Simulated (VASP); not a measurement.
**Hf3Cd: single point with PBE**

Hf3Cd:

```xyz
8
Lattice="5.5711 0.0000 0.0000 0.0000 5.5711 0.0000 0.0000 0.0000 5.5711" Properties=species:S:1:pos:R:3 pbc="T T T"
Hf    0.0000    2.7855    1.3928
Hf    0.0000    2.7855    4.1783
Hf    1.3928    0.0000    2.7855
Hf    4.1783    0.0000    2.7855
Hf    2.7855    4.1783    0.0000
Hf    2.7855    1.3928    0.0000
Cd    0.0000    0.0000    0.0000
Cd    2.7855    2.7855    2.7855
```

```yaml
Program: VASP 6.6.1
Task: single point
Functional: PBE
Potentials_or_basis: VASP PAW PBE potentials, release 64 (Hf_pv, Cd)
Cutoff: 500 eV
k_mesh: 8 × 8 × 8
Occupations: gaussian, width 0.1 eV
Spin: no spin polarisation
```

The pressure is -0.3 GPa and the band gap on the k mesh is zero (bands 42 and 43 overlap by 0.41 eV).

Levels at points of the mesh, in eV from the Fermi level:
```csv
k point,band 40,band 41,band 42,band 43,band 44,band 45
"(0.00, 0.00, 0.00)",-1.22,-1.22,-1.14,-0.28,0.57,0.57
"(0.50, 0.00, 0.00)",-0.44,-0.23,-0.23,0.27,0.27,0.36
"(0.50, 0.50, 0.00)",-0.80,-0.48,-0.15,1.08,1.36,1.36
"(0.50, 0.50, 0.50)",-0.19,-0.19,-0.19,1.32,1.32,1.32
```

It took 6 min on 1 thread of Intel(R) Xeon(R) Processor (Emerald Rapids) (shared host), peak memory 0.4 GiB.

Caveat: spin-orbit coupling is left out, which moves the levels of the heavy elements.
